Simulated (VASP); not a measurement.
Input of a VASP 6.6.1 run:

POSCAR

```
EuS
1.0
    0.0000000000      2.9785018700      2.9785018700
    2.9785018700      0.0000000000      2.9785018700
    5.9570037400      5.9570037400      0.0000000000
Eu S
2 2
Direct
    0.5000000000      0.5000000000      0.2500000000
    0.5000000000      0.5000000000      0.7500000000
    0.0000000000      0.0000000000      0.0000000000
    0.0000000000      0.0000000000      0.5000000000
```

INCAR.step1

```
SYSTEM = EuS
PREC = Accurate
ENCUT = 800
ISMEAR = 0
SIGMA = 0.05
LREAL = .False.
LASPH = .True.
NELM = 200
ISPIN = 2
MAGMOM = 7 -7 0 0
LMAXMIX = 6
LDAU = .True.
LDAUTYPE = 2
LDAUL = 3 -1
LDAUU = 2 0
LDAUJ = 0 0
NBANDS = 35
GGA = PE
ALGO = Normal
EDIFF = 1E-5
LWAVE = .True.
LCHARG = .False.
GGA_COMPAT = .False.
```

Contents of INCAR.step2:

```
SYSTEM = EuS
PREC = Accurate
ENCUT = 800
EDIFF = 1E-6
ISMEAR = 0
SIGMA = 0.05
LREAL = .False.
LASPH = .True.
NELM = 200
ALGO = Normal
ISIF = 2
LWAVE = .False.
LCHARG = .False.
ISPIN = 2
MAGMOM = 7 -7 0 0
LORBIT = 11
LMAXMIX = 6
LDAU = .True.
LDAUTYPE = 2
LDAUL = 3 -1
LDAUU = 2 0
LDAUJ = 0 0
LDAUPRINT = 1
METAGGA = R2SCAN
LMIXTAU = .True.
NBANDS = 35
ISTART = 1
GGA_COMPAT = .False.
```

The input KPOINTS:

```
Automatic mesh
0
Gamma
  6 6 6
  0 0 0
```

Potentials or basis: VASP PAW PBE potentials, release 64 (Eu, S).

The run is started by

```console
$ cat potpaw_PBE.64/Eu/POTCAR potpaw_PBE.64/S/POTCAR > POTCAR
$ cp INCAR.step1 INCAR
$ mpirun -np 1 vasp_std > vasp.out
$ cp INCAR.step2 INCAR
$ mpirun -np 1 vasp_std > vasp.out
```

(1) What does it give for the pressure?

(2) Estimate the site moments.

## Answers

(1) -0.8 GPa.

(2) Eu +6.58, -6.58; S +0.00 μB.

Caveat: the antiferromagnetic order is the one typed at the start, and another may lie lower; the PAW data sets were made with another functional, which shifts forces and pressure a little.

The r2SCAN+U single point behind this (4 atoms in its input) needed 57 min on one MPI rank of AMD EPYC 9755. The host was shared with other jobs, which can slow a run.
